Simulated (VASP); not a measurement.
# Ba2HN (P1) in VASP: single point with PBE

Aim: the single point of Ba2HN with PBE.

All numbers are computed with VASP 6.6.1; they aren't measurements. Logs are shortened: lines on timing, memory, paths and dates and some standing lists are left out, and cuts for length are marked.

## (1) The cell of the first run

The typed cell holds 4 atoms: a = 4.042 Å, b = 3.994 Å, c = 7.231 Å, α = 109.18°, β = 88.22°, γ = 119.54°.

## (2) Single point, PBE

Contents of INCAR:

```
ALGO = Normal ; EDIFF = 1E-6
ENCUT = 520 ; GGA = PE
GGA_COMPAT = False ; ISIF = 2
ISMEAR = -1 ; LASPH = True
LCHARG = False ; LREAL = False
LWAVE = False ; NBANDS = 21
NELM = 120 ; PREC = Accurate
SIGMA = 0.05
```

Contents of KPOINTS:

```
k-points
0
Gamma
  4 5 2
```

Contents of POSCAR:

```
Ba2HN
1.0
    4.0408180000      0.0308220000      0.0772200000
   -1.9937160000      3.4594200000     -0.1114610000
    0.1132250000     -2.4592810000      6.7991930000
N Ba H
1 2 1
Direct
    0.5264044224      0.0133681845      0.5039867351
    0.2410955057      0.4696025381      0.7299981003
    0.7637930666      0.5400475749      0.2820995289
    0.0086280194      1.0244186217      0.9933278065
```

Potentials or basis: VASP PAW PBE potentials, release 64 (N, Ba_sv, H).

Run with:

```sh
$ cat potpaw_PBE.64/N/POTCAR potpaw_PBE.64/Ba_sv/POTCAR potpaw_PBE.64/H/POTCAR > POTCAR
$ mpirun -np 1 vasp_std > vasp.out
```

OUTCAR:

```text
EDIFF = 1E-6
   ENCUT = 520
   GGA = PE
   ISIF = 2
   ISMEAR = -1
   LASPH = True
   LREAL = False
   NELM = 120
   PREC = Accurate

 ion  position               nearest neighbor table
   1  0.526  0.013  0.504-   3 2.60   2 2.71   2 2.74   3 2.84   3 2.87   2 2.91
   2  0.241  0.470  0.730-   1 2.71   1 2.74   1 2.91   3 3.66   3 3.82   3 3.98   3 4.37   3 4.37
                             3 4.44
   3  0.764  0.540  0.282-   1 2.60   1 2.84   1 2.87   2 3.66   2 3.82   2 3.98   2 4.37   2 4.37
                             2 4.44
   4  0.009  0.024  0.993-

  LATTYP: Found a triclinic cell.
 ALAT       =     4.0416732962
 B/A-ratio  =     3.3927338680
 C/A-ratio  =     1.0011766857
 COS(alpha) =     0.0031105923
 COS(beta)  =     0.5122124485
 COS(gamma) =     0.7494529451

  Lattice vectors:

 A1 = (  -4.0408180000,  -0.0308220000,  -0.0772200000)
 A2 = ( -10.1885770000,   5.8570570000,  -7.0650940000)
 A3 = (  -2.0471020000,  -3.4902420000,   0.0342410000)

Analysis of symmetry for initial positions (statically):
=====================================================================
 Subroutine PRICEL returns:
 Original cell was already a primitive cell.

 Routine SETGRP: Setting up the symmetry group for a
 triclinic supercell.

 Subroutine GETGRP returns: Found  1 space group operations
 (whereof  1 operations were pure point group operations)
 out of a pool of  2 trial point group operations.

The static configuration has the point symmetry C_1 .

Analysis of symmetry for dynamics (positions and initial velocities):
=====================================================================
 Subroutine PRICEL returns:
 Original cell was already a primitive cell.

 Routine SETGRP: Setting up the symmetry group for a
 triclinic supercell.

 Subroutine GETGRP returns: Found  1 space group operations
 (whereof  1 operations were pure point group operations)
 out of a pool of  2 trial point group operations.

The dynamic configuration has the point symmetry C_1 .

 Subroutine INISYM returns: Found  1 space group operations
 (whereof  1 operations are pure point group operations),
 and found     1 'primitive' translations

----------------------------------------------------------------------------------------

                                     Primitive cell

  volume of cell :      94.7033

  direct lattice vectors                    reciprocal lattice vectors
     4.040818000  0.030822000  0.077220000     0.245473502  0.143004942  0.047637359
    -1.993716000  3.459420000 -0.111461000    -0.004218126  0.290016912  0.104969910
     0.113225000 -2.459281000  6.799193000    -0.002857048  0.003130185  0.148256050

  length of vectors
     4.041673296  3.994360247  7.231176141     0.288057236  0.308457913  0.148316611

  position of ions in fractional coordinates (direct lattice)
     0.526404422  0.013368185  0.503986735
     0.241095506  0.469602538  0.729998100
     0.763793067  0.540047575  0.282099529
     0.008628019  0.024418622  0.993327806

  ion indices of the primitive-cell ions
   primitive index   ion index
                 1           1
                 2           2
                 3           3
                 4           4

----------------------------------------------------------------------------------------

 KPOINTS: k-points

Automatic generation of k-mesh.
 Grid dimensions read from file:
 generate k-points for:    4    5    2

 Generating k-lattice:

  Cartesian coordinates                     Fractional coordinates (reciprocal lattice)
     0.061368375  0.035751235  0.011909340     0.250000000  0.000000000 -0.000000000
    -0.000843625  0.058003382  0.020993982     0.000000000  0.200000000 -0.000000000
    -0.001428524  0.001565093  0.074128025     0.000000000  0.000000000  0.500000000

  Length of vectors
     0.072014309  0.061691583  0.074158305

  Shift w.r.t. Gamma in fractional coordinates (k-lattice)
     0.000000000  0.000000000  0.000000000

 Subroutine IBZKPT returns following result:
 ===========================================

 Found     22 irreducible k-points:

 Following reciprocal coordinates:
            Coordinates               Weight
  0.000000  0.000000  0.000000      1.000000
  0.250000 -0.000000  0.000000      2.000000
  0.500000 -0.000000  0.000000      1.000000
 -0.000000  0.200000  0.000000      2.000000
  0.250000  0.200000 -0.000000      2.000000
  0.500000  0.200000  0.000000      2.000000
[... 14 lines left out ...]
  0.500000  0.400000  0.500000      2.000000
 -0.250000  0.400000  0.500000      2.000000
   k-points           NKPTS =     22   k-points in BZ     NKDIM =     22   number of bands    NBANDS=     21
   number of dos      NEDOS =    301   number of ions     NIONS =      4
   total plane-waves  NPLWV =  48600
   dimension x,y,z NGX =    30 NGY =   30 NGZ =   54
   dimension x,y,z NGXF=    60 NGYF=   60 NGZF=  108
   ions per type =               1   2   1
   NGX,Y,Z   is equivalent  to a cutoff of  12.34, 12.49, 12.41 a.u.
   NGXF,Y,Z  is equivalent  to a cutoff of  24.68, 24.97, 24.83 a.u.
 SYSTEM =  unknown system
   PREC   = accura    normal or accurate (medium, high low for compatibility)
   ISTART =      0    job   : 0-new  1-cont  2-samecut
   ICHARG =      2    charge: 1-file 2-atom 10-const
   ISPIN  =      1    spin polarized calculation?
   LNONCOLLINEAR =      F non collinear calculations
   LSORBIT =      F    spin-orbit coupling
   LASPH  =      T    aspherical Exc in radial PAW
   ENCUT  =  520.0 eV  38.22 Ry    6.18 a.u.   7.51  7.43 13.45*2*pi/ulx,y,z
   NELM   =    120;   NELMIN=  2; NELMDL= -5     # of ELM steps
   EDIFF  = 0.1E-05   stopping-criterion for ELM
   LREAL  =      F    real-space projection
   EDIFFG = 0.1E-04   stopping-criterion for IOM
   NSW    =      0    number of steps for IOM
   IBRION =     -1    ionic relax: 0-MD 1-quasi-New 2-CG
   NFREE  =      0    steps in history (QN), initial steepest desc. (CG)
   ISIF   =      2    stress and relaxation
   ISYM   =      2    0-nonsym 1-usesym 2-fastsym
   POTIM  = 0.5000    time-step for ionic-motion
   TEBEG  =    0.0;   TEEND  =   0.0 temperature during run
   PSTRESS=    0.0 pullay stress
   NELECT =      26.0000    total number of electrons
   NUPDOWN=      -1.0000    fix difference up-down
   EMIN   =  10.00;   EMAX   =-10.00  energy-range for DOS
   EFERMI =   0.00;   METHOD = LEGACY
   ISMEAR =    -1;   SIGMA  =   0.05  broadening in eV -4-tet -1-fermi 0-gaus
   EFERMI_NEDOS =   21; number of points for ismear=-14 and -15
   IALGO  =     38    algorithm
   IMIX   =      4    mixing-type and parameters
     AMIX     =   0.40;   BMIX     =  1.00
     AMIX_MAG =   1.60;   BMIX_MAG =  1.00
  volume/ion in A,a.u.               =      23.68       159.77
  Fermi-wavevector in a.u.,A,eV,Ry     =   1.064006  2.010681 15.403287  1.132110
  Thomas-Fermi vector in A             =   2.199510
   LORBIT       =      0    0 simple, 1 ext, 2 COOP (PROOUT), +10 PAW based schemes
   GGA     = PE    functional components
   LHFCALC =     F    Hartree Fock is set to
   AEXX    =    0.0000 exact exchange contribution
   IVDW    =     0    specifies the selected vdW correction
   LEPSILON=     F    determine dielectric tensor
   LRPA    =     F    only Hartree local field effects (RPA)
 non-spin polarized calculation
  energy-cutoff  :      520.00
  volume of cell :       94.70
 maximum number of plane-waves:      2566
   NGX = 15   NGY = 15   NGZ = 27

 number of electron      26.0000000 magnetization

 Free energy of the ion-electron system (eV)
  ---------------------------------------------------
  ext. energy  EPLUGINS =         0.00000000
  ---------------------------------------------------
  free energy    TOTEN  =       -17.30528436 eV

  energy without entropy =      -17.30527456  energy(sigma->0) =      -17.30527946

 E-fermi :   2.7357     XC(G=0):  -8.8627

 val. band max:        2.2382174782   @ k =   0.5000   0.2000   0.5000
 cond. band min:       3.1927446619   @ k =   0.5000  -0.0000   0.5000
 fundamental gap:      0.9545271837
 Fermi energy:         2.7356912936

 k-point     1 :       0.0000    0.0000    0.0000
  band No.  band energies     occupation
      1     -24.8906      2.00000
      2     -24.7078      2.00000
      3     -11.4184      2.00000
      4      -9.7526      2.00000
      5      -9.6174      2.00000
      6      -9.5964      2.00000
[... 13 lines left out ...]
     20       7.3751      0.00000
     21       7.4675      0.00000

 k-point     2 :       0.2500   -0.0000    0.0000
  band No.  band energies     occupation
      1     -24.8149      2.00000
      2     -24.6810      2.00000
      3     -11.2743      2.00000
      4     -10.3129      2.00000
      5     -10.0873      2.00000
      6      -9.7882      2.00000
[... 13 lines left out ...]
     20       8.0180      0.00000
     21       8.2480      0.00000

 k-point     3 :       0.5000   -0.0000    0.0000
  band No.  band energies     occupation
      1     -24.7196      2.00000
      2     -24.6718      2.00000
      3     -11.3962      2.00000
      4     -10.6299      2.00000
      5     -10.1507      2.00000
      6      -9.9072      2.00000
[... 13 lines left out ...]
     20       8.4910      0.00000
     21       9.5816      0.00000

 k-point     4 :      -0.0000    0.2000    0.0000
  band No.  band energies     occupation
      1     -24.8312      2.00000
      2     -24.6924      2.00000
      3     -11.2815      2.00000
      4     -10.1988      2.00000
      5      -9.9380      2.00000
      6      -9.7770      2.00000
[... 13 lines left out ...]
     20       7.0958      0.00000
     21       8.2416      0.00000

 k-point     5 :       0.2500    0.2000   -0.0000
  band No.  band energies     occupation
      1     -24.7324      2.00000
      2     -24.6738      2.00000
      3     -11.2858      2.00000
      4     -10.5222      2.00000
      5     -10.2109      2.00000
      6      -9.9731      2.00000
[... 13 lines left out ...]
     20       8.5965      0.00000
     21       9.1471      0.00000

 k-point     6 :       0.5000    0.2000    0.0000
  band No.  band energies     occupation
      1     -24.7320      2.00000
      2     -24.6533      2.00000
      3     -11.3073      2.00000
      4     -10.5373      2.00000
      5     -10.3276      2.00000
      6     -10.0618      2.00000
[... 13 lines left out ...]
     20       8.4526      0.00000
     21       8.9144      0.00000

 k-point     7 :      -0.2500    0.2000   -0.0000
  band No.  band energies     occupation
      1     -24.8258      2.00000
      2     -24.6775      2.00000
      3     -11.2717      2.00000
      4     -10.2668      2.00000
      5     -10.0169      2.00000
      6      -9.8638      2.00000
[... 13 lines left out ...]
     20       7.6933      0.00000
     21       8.4446      0.00000
[... 243 lines left out ...]
      1     -24.8068      2.00000
      2     -24.6973      2.00000
      3     -11.2323      2.00000
      4     -10.2688      2.00000
      5      -9.9769      2.00000
      6      -9.8248      2.00000
[... 13 lines left out ...]
     20       8.0293      0.00000
     21       8.1948      0.00000

 k-point    19 :       0.0000    0.4000    0.5000
  band No.  band energies     occupation
      1     -24.7269      2.00000
      2     -24.6728      2.00000
      3     -11.3685      2.00000
      4     -10.5870      2.00000
      5     -10.1113      2.00000
      6      -9.9286      2.00000
[... 13 lines left out ...]
     20       8.3639      0.00000
     21       8.9944      0.00000

 k-point    20 :       0.2500    0.4000    0.5000
  band No.  band energies     occupation
      1     -24.6966      2.00000
      2     -24.6606      2.00000
      3     -11.2972      2.00000
      4     -10.5262      2.00000
      5     -10.4212      2.00000
      6     -10.1212      2.00000
[... 13 lines left out ...]
     20       8.5971      0.00000
     21       8.9920      0.00000

 k-point    21 :       0.5000    0.4000    0.5000
  band No.  band energies     occupation
      1     -24.7328      2.00000
      2     -24.6427      2.00000
      3     -11.4512      2.00000
      4     -10.6508      2.00000
      5     -10.1691      2.00000
      6     -10.0773      2.00000
[... 13 lines left out ...]
     20       8.8108      0.00000
     21       9.2095      0.00000

 k-point    22 :      -0.2500    0.4000    0.5000
  band No.  band energies     occupation
      1     -24.7590      2.00000
      2     -24.6591      2.00000
      3     -11.3254      2.00000
      4     -10.5650      2.00000
      5     -10.1557      2.00000
      6      -9.9520      2.00000
[... 13 lines left out ...]
     20       8.4631      0.00000
     21       9.0705      0.00000

------------------------ aborting loop because EDIFF is reached ----------------------------------------

  FORCE on cell =-STRESS in cart. coord.  units (eV):
  Direction    XX          YY          ZZ          XY          YZ          ZX
  --------------------------------------------------------------------------------------
  -------------------------------------------------------------------------------------
  Total        0.9248105      1.0799678      1.3434119     -0.3563928      1.1036926     -0.9847318
  in kB       15.6458164     18.2707462     22.7276579     -6.0294047     18.6721190    -16.6595566
  external PRESSURE =      18.8814069 kB  Pullay stress =       0.0000000 kB

 VOLUME and BASIS-vectors are now :
 -----------------------------------------------------------------------------
  energy-cutoff  :      520.00
  volume of cell :       94.70
      direct lattice vectors                 reciprocal lattice vectors
     4.040818000  0.030822000  0.077220000     0.245473502  0.143004942  0.047637359
    -1.993716000  3.459420000 -0.111461000    -0.004218126  0.290016912  0.104969910
     0.113225000 -2.459281000  6.799193000    -0.002857048  0.003130185  0.148256050

 POSITION                                       TOTAL-FORCE (eV/Angst)
 -----------------------------------------------------------------------------------
      2.15752     -1.17697      3.46586        -0.180729      0.136210      0.014319
      0.12062     -0.16329      4.92967        -0.101827      0.222969     -0.018564
      2.04159      1.19803      1.91684         0.212657     -0.301612     -0.093421
      0.09865     -2.35813      6.75177         0.069899     -0.057567      0.097666
 -----------------------------------------------------------------------------------
    total drift:                               -0.000028      0.000020     -0.000040

  FREE ENERGIE OF THE ION-ELECTRON SYSTEM (eV)
  ---------------------------------------------------
  free  energy   TOTEN  =       -17.3052843563 eV

  energy  without entropy=      -17.3052745558  energy(sigma->0) =      -17.30527946
```

Run time: 2.1 min. Hardware: 1 thread of Intel Xeon (Emerald Rapids), shared host; peak memory 0.23 GiB.

What came out:

```yaml
Free_energy: -17.3053 eV
Pressure: 1.9 GPa
Largest_force: 0.381 eV/Å
Band_gap_on_the_k_mesh: 0.95 eV (least direct gap 1.16 eV)
```

Forces in eV/Å, atoms in the order of the input:
```
N   -0.181  0.136  0.014
Ba  -0.102  0.223 -0.019
Ba   0.213 -0.302 -0.093
H    0.070 -0.058  0.098
```

Levels at points of the mesh, in eV from the valence-band top:
```csv
k point,band 11,band 12,band 13,band 14,band 15,band 16
"(0.00, 0.00, 0.00)",-1.60,-0.77,-0.67,3.01,3.15,3.39
"(0.50, 0.00, 0.00)",-0.93,-0.34,-0.09,1.29,2.41,3.24
"(0.00, 0.00, 0.50)",-0.98,-0.72,-0.61,1.57,3.30,3.57
"(0.50, 0.00, 0.50)",-1.37,-0.56,-0.31,0.95,2.39,3.97
```

Caveat: the k points lie up to 0.47 Å⁻¹ apart; spin-orbit coupling is left out, which moves the levels of the heavy elements.
